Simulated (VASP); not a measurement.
**Zn: single point with PBE**

The system is Zn.

```xyz
2
Lattice="2.7171 0.0000 0.0000 -1.3585 2.3530 0.0000 0.0000 0.0000 5.0437" Properties=species:S:1:pos:R:3 pbc="T T T"
Zn    0.0000    1.5687    1.2609
Zn    1.3585    0.7843    3.7828
```

```
Program                : VASP 6.6.1
Task                   : single point
Functional             : PBE
Potentials or basis    : VASP PAW PBE potentials, release 64 (Zn)
Cutoff                 : 520 eV
k mesh                 : 18 × 18 × 8
Occupations            : fermi-dirac, width 0.03 eV
Spin                   : no spin polarisation
Dipole correction      : no
Further INCAR settings : ALGO = Normal; EDIFF = 1e-06; NBANDS = 19
```

| Property | Result |
| --- | --- |
| Pressure | -3.6 GPa |
| Band gap on the k mesh | zero (bands 12 and 13 overlap by 4.65 eV) |

Stress tensor (GPa, compression positive):
```
-4.27  0.00  0.00
 0.00 -4.27  0.00
 0.00  0.00 -2.30
```

Levels at points of the mesh, in eV from the Fermi level:
```csv
k point,band 10,band 11,band 12,band 13,band 14,band 15
"(0.00, 0.00, 0.00)",-7.14,-7.14,-3.47,-3.21,12.97,16.53
"(0.50, 0.00, 0.00)",-6.96,-2.79,-2.26,2.35,3.36,3.61
"(0.00, 0.00, 0.50)",-7.22,-7.22,-7.22,4.28,4.28,17.75
"(0.50, 0.00, 0.50)",-6.97,-1.82,-1.82,-0.14,-0.14,9.62
```

Wall time 73 s on 1 thread of Intel(R) Xeon(R) Platinum 8259CL CPU @ 2.50GHz (Skylake/Cascade Lake) (shared host), peak memory 0.21 GiB.

Caveat: the cell stands under tension.
